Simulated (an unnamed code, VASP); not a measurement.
**Nb2B3C in VASP and in the unnamed code**

INCAR

```
SYSTEM = Nb2B3C
ALGO = Normal ; EDIFF = 1E-6
EDIFFG = -0.01 ; ENCUT = 600
GGA = PE ; IBRION = 2
ISIF = 3 ; ISMEAR = 0
LASPH = .TRUE. ; LCHARG = .FALSE.
LREAL = .FALSE. ; LWAVE = .FALSE.
NELM = 60 ; NSW = 100
PREC = Accurate ; SIGMA = 0.1
```

KPOINTS

```
k-points
0
G
  12 12 10
  0 0 0
```

The input POSCAR:

```
Nb2B3C
1.0
    4.4602274605      0.0000000000      0.0000000000
   -2.2301137302      3.8626702874      0.0000000000
    0.0000000000      0.0000000000      4.0081867643
Nb B C
2 3 1
Direct
    0.3333333333      0.6666666667      0.0000000000
    0.6666666667      0.3333333333      0.0000000000
    0.5000000000      0.0000000000      0.5000000000
    0.0000000000      0.5000000000      0.5000000000
    0.5000000000      0.5000000000      0.5000000000
    0.0000000000      0.0000000000      0.0000000000
```

Input for the unnamed code:

```yaml
crystal:
  lattice:
    - [4.4602274605, 0.0, 0.0]
    - [-2.2301137302, 3.8626702874, 0.0]
    - [0.0, 0.0, 4.0081867643]
  atoms:
    - { symbol: Nb, position: [0.3333333333, 0.6666666667, 0.0] }
    - { symbol: Nb, position: [0.6666666667, 0.3333333333, 0.0] }
    - { symbol: B, position: [0.5, 0.0, 0.5] }
    - { symbol: B, position: [0.0, 0.5, 0.5] }
    - { symbol: B, position: [0.5, 0.5, 0.5] }
    - { symbol: C, position: [0.0, 0.0, 0.0] }
basis:
  ecutwfc: 420
kpoints:
  mp_grid: { grid: [12, 12, 10] }
hamiltonian:
  xc: pbe
scf:
  occupations: { method: gaussian, width: 0.1 }
output:
  forces: true
  stress: true
  eigenvalues: true
relax:
  adjacent_minimum: "off"
  f_tol: 0.01
  max_steps: 80
  cell: { stress_tol: 0.05 }
```

Change from the starting cell: species swapped into the NdGa2Pt3 type (P6/mmm, No. 191).

Alike in both runs: task relaxation of cell and atoms; functional PBE; k mesh 12 × 12 × 10; occupations gaussian, width 0.1 eV; no spin polarisation.

|  | VASP | unnamed code |
| --- | --- | --- |
| version | VASP 6.6.1 | unnamed code |
| potentials or method | VASP PAW PBE potentials, release 64 (Nb_sv, B, C) | scalar-relativistic, plane waves, PAW |
| plane-wave cutoff (eV) | 600 | 420 |
| valence electrons in the cell | 39 | 39 |

VASP gave:

| Item | Value |
| --- | --- |
| gap on the k mesh at the Fermi level, each at its own relaxed structure (eV) | none |
| relaxed volume (Å³/atom) | 11.49 |
| relaxed length of the cell vector where the two differ most in proportion (Å) | 4.024 |

What did the unnamed code give for the same quantities?

gap on the k mesh at the Fermi level, each at its own relaxed structure (eV): none; relaxed volume (Å³/atom): 11.50; relaxed length of the cell vector where the two differ most in proportion (Å): 4.026.

A gap of «none» marks a metal or a gap that the smearing closes.

How long it took:

|  | VASP | unnamed code |
| --- | --- | --- |
| wall time | not given | 56 s |
| run on | 1 core | 1 thread |
| processor | Intel Xeon 6975P-C (Granite Rapids) | Intel Xeon at 2.7 GHz |
| launch command | `mpirun -np 1 vasp_std > vasp.out` | `dft run input.yaml --threads 1 --pin off --max-ram 2560MiB --backend cpu --events-out ev --progress --plain --runs-dir out` |

Each run was timed once on a host shared with other jobs, which can slow it. The unnamed code's time covers its whole relaxation, of 5 steps. The unnamed code was a development build. These times show the scale of the cost.
